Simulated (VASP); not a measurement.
# GaP (I-4m2) in VASP: notebook, part 2 of 2

VASP 6.6.1. Earlier steps stand in the parts before.

## 3. Single point, r2SCAN (strain +0.025 along x and y, -0.050 along z)

Input file POSCAR:

```
GaP
1.0
    0.0000000000      2.7933812500      2.5889875000
    2.7933812500      0.0000000000      2.5889875000
    2.7933812500      2.7933812500      0.0000000000
Ga P
1 1
Direct
    0.0000000000      0.0000000000      0.0000000000
    0.7500000000      0.7500000000      0.7500000000
```

Input file INCAR.step1:

```
SYSTEM = GaP
  ALGO = Normal
  EDIFF = 1E-4
  ENCUT = 520
  GGA = PE
  ISMEAR = 0
  LASPH = .True.
  LCHARG = .False.
  LREAL = .False.
  LWAVE = .True.
  NBANDS = 16
  NELM = 100
  PREC = Accurate
  SIGMA = 0.05
```

Input file INCAR.step2:

```
SYSTEM = GaP
  ALGO = Normal
  EDIFF = 1E-6
  ENCUT = 520
  ISIF = 2
  ISMEAR = 0
  ISTART = 1
  LASPH = .True.
  LCHARG = .False.
  LMIXTAU = .True.
  LREAL = .False.
  LWAVE = .False.
  METAGGA = R2SCAN
  NBANDS = 16
  NELM = 100
  PREC = Accurate
  SIGMA = 0.05
```

Input file KPOINTS:

```
k-points
0
Gamma
  8 8 8
  0 0 0
```

Potentials or basis: VASP PAW PBE potentials, release 64 (Ga_d, P).

Started as:

```
cat potpaw_PBE.64/Ga_d/POTCAR potpaw_PBE.64/P/POTCAR > POTCAR
cp INCAR.step1 INCAR
mpirun -np 1 vasp_std > vasp.out
cp INCAR.step2 INCAR
mpirun -np 1 vasp_std > vasp.out
```

OUTCAR:

```text
SYSTEM = GaP
   EDIFF = 1E-6
   ENCUT = 520
   ISIF = 2
   ISMEAR = 0
   ISTART = 1
   LASPH = .True.
   LREAL = .False.
   METAGGA = R2SCAN
   NELM = 100
   PREC = Accurate

 ion  position               nearest neighbor table
   1  0.000  0.000  0.000-   2 2.36   2 2.36   2 2.36   2 2.36
   2  0.750  0.750  0.750-   1 2.36   1 2.36   1 2.36   1 2.36

  LATTYP: Found a body centered tetragonal cell.
 ALAT       =     3.9504376486
 C/A-ratio  =     1.3107345212

  Lattice vectors:

 A1 = (   0.0000000000,  -2.7933812500,  -2.5889875000)
 A2 = (   0.0000000000,   2.7933812500,  -2.5889875000)
 A3 = (   2.7933812500,   0.0000000000,   2.5889875000)

Analysis of symmetry for initial positions (statically):
=====================================================================
 Subroutine PRICEL returns:
 Original cell was already a primitive cell.

 Routine SETGRP: Setting up the symmetry group for a
 body centered tetragonal supercell.

 Subroutine GETGRP returns: Found  8 space group operations
 (whereof  8 operations were pure point group operations)
 out of a pool of 16 trial point group operations.

The static configuration has the point symmetry D_2d.
[... 160 lines left out ...]

 E-fermi :   4.9531     XC(G=0): -10.5629

 val. band max:        4.7483086562   @ k =   0.0000   0.0000   0.0000
 cond. band min:       5.9044238715   @ k =   0.3750   0.3750   0.0000
 fundamental gap:      1.1561152153
 Fermi energy:         4.9531375066

 k-point     1 :       0.0000    0.0000    0.0000
  band No.  band energies     occupation
      1     -10.5214      2.00000
      2     -10.5211      2.00000
      3     -10.4999      2.00000
      4     -10.4103      2.00000
      5     -10.3957      2.00000
      6      -8.5403      2.00000
[... 433 lines left out ...]
      3     -10.4781      2.00000
      4     -10.4095      2.00000
      5     -10.3904      2.00000
      6      -7.0307      2.00000
[... 8 lines left out ...]
     15      15.5504      0.00000
     16      16.4303      0.00000

 [... further k-points ...]

------------------------ aborting loop because EDIFF is reached ----------------------------------------

  FORCE on cell =-STRESS in cart. coord.  units (eV):
  Direction    XX          YY          ZZ          XY          YZ          ZX
  --------------------------------------------------------------------------------------
  -------------------------------------------------------------------------------------
  Total       -0.4504497     -0.4504497      0.9105450      0.0000000      0.0000000      0.0000000
  in kB      -17.8622623    -17.8622623     36.1070195      0.0000000      0.0000000      0.0000000
  external PRESSURE =       0.1274983 kB  Pullay stress =       0.0000000 kB

 VOLUME and BASIS-vectors are now :
 -----------------------------------------------------------------------------
  energy-cutoff  :      520.00
  volume of cell :       40.40
      direct lattice vectors                 reciprocal lattice vectors
     0.000000000  2.793381250  2.588987500    -0.178994543  0.178994543  0.193125691
     2.793381250  0.000000000  2.588987500     0.178994543 -0.178994543  0.193125691
     2.793381250  2.793381250  0.000000000     0.178994543  0.178994543 -0.193125691

 POSITION                                       TOTAL-FORCE (eV/Angst)
 -----------------------------------------------------------------------------------
      0.00000      0.00000      0.00000         0.000000      0.000000     -0.000000
      4.19007      4.19007      3.88348        -0.000000     -0.000000      0.000000
 -----------------------------------------------------------------------------------
    total drift:                                0.000021      0.000021      0.000232

  FREE ENERGIE OF THE ION-ELECTRON SYSTEM (eV)
  ---------------------------------------------------
  free  energy   TOTEN  =       -21.4267041422 eV

  energy  without entropy=      -21.4267041422  energy(sigma->0) =      -21.42670414
```

OUTCAR.step1:

```text
SYSTEM = GaP
   EDIFF = 1E-4
   ENCUT = 520
   GGA = PE
   ISMEAR = 0
   LASPH = .True.
   LREAL = .False.
[... 677 lines left out ...]
      0.00000      0.00000      0.00000         0.000000      0.000000     -0.000000
      4.19007      4.19007      3.88348        -0.000000     -0.000000      0.000000
 -----------------------------------------------------------------------------------
    total drift:                               -0.000002     -0.000002     -0.000014

  FREE ENERGIE OF THE ION-ELECTRON SYSTEM (eV)
  ---------------------------------------------------
  free  energy   TOTEN  =        -9.0824831566 eV

  energy  without entropy=       -9.0824831566  energy(sigma->0) =       -9.08248316
```

OSZICAR.step1:

```text
N       E                     dE             d eps       ncg     rms          rms(c)
DAV:   1     0.819007050567E+02    0.81901E+02   -0.90325E+03  1944   0.164E+03
DAV:   2    -0.269443411040E+01   -0.84595E+02   -0.80327E+02  2168   0.317E+02
DAV:   3    -0.924636279105E+01   -0.65519E+01   -0.65277E+01  2328   0.672E+01
DAV:   4    -0.935277623681E+01   -0.10641E+00   -0.10638E+00  2384   0.929E+00
DAV:   5    -0.935483054368E+01   -0.20543E-02   -0.20542E-02  2408   0.114E+00    0.425E+00
DAV:   6    -0.910927606674E+01    0.24555E+00   -0.38293E-01  2952   0.105E+01    0.281E+00
DAV:   7    -0.908185178639E+01    0.27424E-01   -0.96201E-02  2464   0.210E+00    0.112E+00
DAV:   8    -0.908202898804E+01   -0.17720E-03   -0.13229E-02  2288   0.137E+00    0.201E-01
DAV:   9    -0.908241780302E+01   -0.38881E-03   -0.12786E-03  2384   0.485E-01    0.782E-02
DAV:  10    -0.908248315659E+01   -0.65354E-04   -0.86702E-05  2000   0.117E-01
   1 F= -.90824832E+01 E0= -.90824832E+01  d E =-.142879E-18
```

Run time: 81 s. Hardware: 1 thread of Intel Xeon Platinum 8488C (Sapphire Rapids), shared host; peak memory 0.19 GiB.

Results:

| Property | Result |
| --- | --- |
| Free energy | -21.4267 eV |
| Pressure | 0.0 GPa |
| Band gap on the k mesh | 1.16 eV (least direct gap 2.05 eV) |

Stress tensor (GPa, compression positive):
```
-1.79  0.00  0.00
 0.00 -1.79  0.00
 0.00  0.00  3.61
```

Levels at points of the mesh, in eV from the valence-band top:
| k point | band 7 | band 8 | band 9 | band 10 | band 11 | band 12 |
| --- | --- | --- | --- | --- | --- | --- |
| (0.00, 0.00, 0.00) | -0.40 | -0.40 | 0.00 | 2.05 | 3.84 | 4.03 |
| (0.50, 0.00, 0.00) | -7.11 | -1.74 | -1.13 | 1.66 | 4.51 | 5.24 |
| (0.50, 0.50, 0.00) | -6.87 | -3.41 | -3.41 | 1.31 | 1.33 | 11.05 |
| (0.50, 0.00, 0.50) | -7.39 | -2.89 | -2.83 | 1.85 | 2.11 | 10.71 |

Caveat: the cell differs from its parent crystal (strain +0.025 along x and y, -0.050 along z); the stress differs along the axes, from -2 to 4 GPa; the PAW data sets were made with another functional, which shifts forces and pressure a little. A k mesh can miss the band edges.

## 4. Single point, r2SCAN (strain +0.025 along x and y, -0.025 along z)

Input file POSCAR:

```
GaP
1.0
    0.0000000000      2.7933812500      2.6571187500
    2.7933812500      0.0000000000      2.6571187500
    2.7933812500      2.7933812500      0.0000000000
Ga P
1 1
Direct
    0.0000000000      0.0000000000      0.0000000000
    0.7500000000      0.7500000000      0.7500000000
```

Input file INCAR.step1:

```
SYSTEM = GaP
PREC     = Accurate       ! precision mode
ENCUT    = 520            ! plane-wave cutoff, eV
ISMEAR   = 0              ! smearing method
SIGMA    = 0.05           ! smearing width, eV
LREAL    = .False.        ! projectors in reciprocal space
LASPH    = .True.         ! aspherical terms in the spheres
NELM     = 100            ! most SCF steps
NBANDS   = 16             ! bands
GGA      = PE             ! functional
ALGO     = Normal         ! electronic algorithm
EDIFF    = 1E-4           ! SCF threshold, eV
LWAVE    = .True.         ! write WAVECAR
LCHARG   = .False.        ! write CHGCAR
```

Input file INCAR.step2:

```
SYSTEM = GaP
PREC     = Accurate       ! precision mode
ENCUT    = 520            ! plane-wave cutoff, eV
EDIFF    = 1E-6           ! SCF threshold, eV
ISMEAR   = 0              ! smearing method
SIGMA    = 0.05           ! smearing width, eV
LREAL    = .False.        ! projectors in reciprocal space
LASPH    = .True.         ! aspherical terms in the spheres
NELM     = 100            ! most SCF steps
ALGO     = Normal         ! electronic algorithm
ISIF     = 2              ! what is computed and relaxed
LWAVE    = .False.        ! write WAVECAR
LCHARG   = .True.         ! write CHGCAR
METAGGA  = R2SCAN         ! meta-GGA
LMIXTAU  = .True.       
LELF     = .True.         ! ELF
LVHAR    = .True.       
NBANDS   = 16             ! bands
ISTART   = 1
```

Input file KPOINTS:

```
Automatic mesh
0
Gamma
  8 8 8
  0 0 0
```

Started as:

```
cat potpaw_PBE.64/Ga_d/POTCAR potpaw_PBE.64/P/POTCAR > POTCAR
cp INCAR.step1 INCAR
mpirun -np 1 vasp_std > vasp.out
cp INCAR.step2 INCAR
mpirun -np 1 vasp_std > vasp.out
```

Wall time 2 min (1 thread of Intel Xeon Platinum 8488C (Sapphire Rapids), shared host); peak memory 0.19 GiB.

It converged, with:

```yaml
Free_energy: -21.4402 eV
Pressure: -2.1 GPa
Band_gap_on_the_k_mesh: 1.45 eV (least direct gap 1.93 eV)
```

Stress tensor (GPa, compression positive):
```
-3.36  0.00  0.00
 0.00 -3.36  0.00
 0.00  0.00  0.37
```

Levels at points of the mesh, in eV from the valence-band top:
```tsv
k point	band 5	band 6	band 7	band 8	band 9	band 10	band 11	band 12	band 13	band 14
(0.00, 0.00, 0.00)	-15.02	-13.01	-0.27	-0.27	0.00	1.93	3.95	4.08	4.08	9.15
(0.50, 0.00, 0.00)	-15.01	-10.93	-6.88	-1.51	-1.11	1.73	4.70	5.14	8.63	11.19
(0.50, 0.50, 0.00)	-15.00	-9.88	-6.79	-3.12	-3.12	1.56	1.61	10.96	10.96	11.88
(0.50, 0.00, 0.50)	-15.01	-10.10	-7.12	-2.78	-2.75	1.91	2.12	10.82	10.84	11.38
```

Caveat: the cell differs from its parent crystal (strain +0.025 along x and y, -0.025 along z); the PAW data sets were made with another functional, which shifts forces and pressure a little.

## 5. Summary

| cell | gap on the mesh (eV) | pressure (GPa) |
| --- | --- | --- |
| a = 3.905, b = 3.905, c = 3.758 Å, angles 61.2, 61.2, 57.5°, 2 atoms | 1.52 | 0.1 |
| a = 3.809, b = 3.809, c = 3.950 Å, angles 58.8, 58.8, 62.5°, 2 atoms | 1.16 | 0.0 |
| a = 3.855, b = 3.855, c = 3.950 Å, angles 59.2, 59.2, 61.6°, 2 atoms | 1.45 | -2.1 |

Alike in all rows: task single point; level r2SCAN; potentials or basis VASP PAW PBE potentials, release 64 (Ga_d, P); no spin polarisation; k mesh 8 × 8 × 8; cutoff (eV) 520; smearing gaussian 0.05 eV.

Caveats: the PAW data sets were made with another functional, which shifts forces and pressure a little; the stress differs along the axes, from -5 to 2 GPa (at least some runs); the stress differs along the axes, from -2 to 4 GPa (at least some runs).

Absolute energies hang on the potentials; compare differences alone.
